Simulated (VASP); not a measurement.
Here is a VASP 6.6.1 calculation.

File INCAR:

```
PREC = Accurate
ENCUT = 500
EDIFF = 1E-6
ISMEAR = -1
SIGMA = 0.05
LREAL = False
LASPH = True
NELM = 120
ALGO = Normal
ISIF = 2
LWAVE = False
LCHARG = False
GGA = CA
NBANDS = 43
GGA_COMPAT = False
```

File KPOINTS:

```
regular mesh
0
Gamma
  5 5 3
```

POSCAR

```
Si2Mo
1.0
    4.5854720000      0.0000000000      0.0000000000
   -2.2927360000      3.9711350000      0.0000000000
    0.0000000000      0.0000000000      6.5797600000
Si Mo
6 3
Direct
    0.1638730000      0.8361270000      0.8333333333
    0.3277460000      0.1638730000      0.1666666667
    0.8361270000      0.6722540000      0.5000000000
    0.8361270000      0.1638730000      0.8333333333
    0.6722540000      0.8361270000      0.1666666667
    0.1638730000      0.3277460000      0.5000000000
    0.5000000000      0.0000000000      0.5000000000
    0.0000000000      0.5000000000      0.1666666667
    0.5000000000      0.5000000000      0.8333333333
```

Potentials or basis: VASP PAW LDA potentials, release 64 (Si, Mo_sv).

Launch:

```bash
$ cat potpaw_LDA.64/Si/POTCAR potpaw_LDA.64/Mo_sv/POTCAR > POTCAR
$ mpirun -np 1 vasp_std > vasp.out
```

Problem. What does it give for the pressure?

Solution. -4.4 GPa.

Problem. Estimate the largest force.

Solution. 0.055 eV/Å.

Problem. Estimate the band gap on the k mesh.

Solution. 0.60 eV (least direct gap 0.87 eV).

Stress tensor (GPa, compression positive):
```
-4.18  0.00  0.00
 0.00 -4.18  0.00
 0.00  0.00 -4.74
```

Caveat: the cell stands under tension. A k mesh can miss the band edges.

The LDA single point behind this (9 atoms in its input) needed 42 s of wall time on one MPI rank of Intel Xeon 8481C. The host was shared, so the time is rough.
